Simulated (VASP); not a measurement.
Al14WO24 (a cell with a defect), 39 atoms in the cell. The cell holds a defect, 39 atoms: a = 5.181 Å, b = 10.361 Å, c = 10.361 Å, α = 55.29°, β = 55.29°, γ = 55.29°. 

```yaml
Program: VASP 6.6.1
Task: single point
Functional: PBE
Potentials_or_basis: VASP PAW PBE potentials, release 64 (W_sv, Al, O)
Cutoff: 520 eV
k_mesh: 1 × 1 × 1, shifted
Occupations: gaussian, width 0.01 eV
Spin: collinear spin
Fixed_moment: 1 μB
Dipole_correction: no
Charge: -1
Further_INCAR_settings: LREAL = Auto; ALGO = Normal; EDIFF = 1e-06; NBANDS = 129; NELECT = 201.0
```

Potentials or basis: VASP PAW PBE potentials, release 64 (W_sv, Al, O).

The run is started by

```console
$ cat potpaw_PBE.64/W_sv/POTCAR potpaw_PBE.64/Al/POTCAR potpaw_PBE.64/O/POTCAR > POTCAR
$ mpirun -np 1 vasp_std > vasp.out
```

Hardware: 1 thread of Intel(R) Xeon(R) Platinum 8488C (Sapphire Rapids), with other jobs on the host.

Q: How long does it take, and how much memory?

A: Wall time 4.2 min on 1 thread of Intel(R) Xeon(R) Platinum 8488C (Sapphire Rapids), on a shared host, peak memory 0.77 GiB. Counts: scf iterations 18, k points 1.
